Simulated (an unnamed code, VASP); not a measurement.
Two plane-wave programs on Li2Se

```
Se Li
1.0
     0.00000    3.02238    3.02238
     3.02238    0.00000    3.02238
     3.02238    3.02238    0.00000
Se Li
1 2
Direct
  0.00000 0.00000 0.00000
  0.75000 0.75000 0.75000
  0.25000 0.25000 0.25000
```

Alike in both runs: task single point; functional PBEsol; k mesh 8 × 8 × 8; occupations fermi-dirac, width 0.05 eV; no spin polarisation.

```csv
,VASP,unnamed code
version,VASP 6.6.1,unnamed code
potentials or method,"VASP PAW PBE potentials, release 64 (Se, Li_sv)",unnamed-code PAW
plane-wave cutoff (eV),750,420
valence electrons in the cell,12,22
```

The unnamed code gave:

| Quantity | Value |
| --- | --- |
| gap on the k mesh at the Fermi level (eV) | 2.86 |
| least direct gap on the mesh (eV) | 3.15 |
| pressure (GPa) | -1.6 |

Q: Which values does VASP return?

A: gap on the k mesh at the Fermi level (eV): 2.85; least direct gap on the mesh (eV): 3.16; pressure (GPa): -1.6.

VASP's potentials were made for PBE, not for PBEsol. The functional is the same, so the differences come from potentials, cutoffs and numerics. VASP's potentials hold 12 valence electrons a cell and the unnamed code's 22, so a difference there can come from the potentials and not from the codes.

How long it took:

|  | VASP | unnamed code |
| --- | --- | --- |
| wall time | not given | 1 s |
| run on | 1 core | 1 thread |
| processor | Intel Xeon 6975P-C (Granite Rapids) | Intel Xeon at 2.3 GHz |
| launch command | `mpirun -np 1 vasp_std > vasp.out` | `dft run input.yaml --threads 1 --pin off --max-ram 3584MiB --backend cpu --events-out ev --progress --plain --runs-dir out` |

Each run was timed once on a shared host, so it is rough. A run may also have computed things that aren't shown. The unnamed code was a development build.
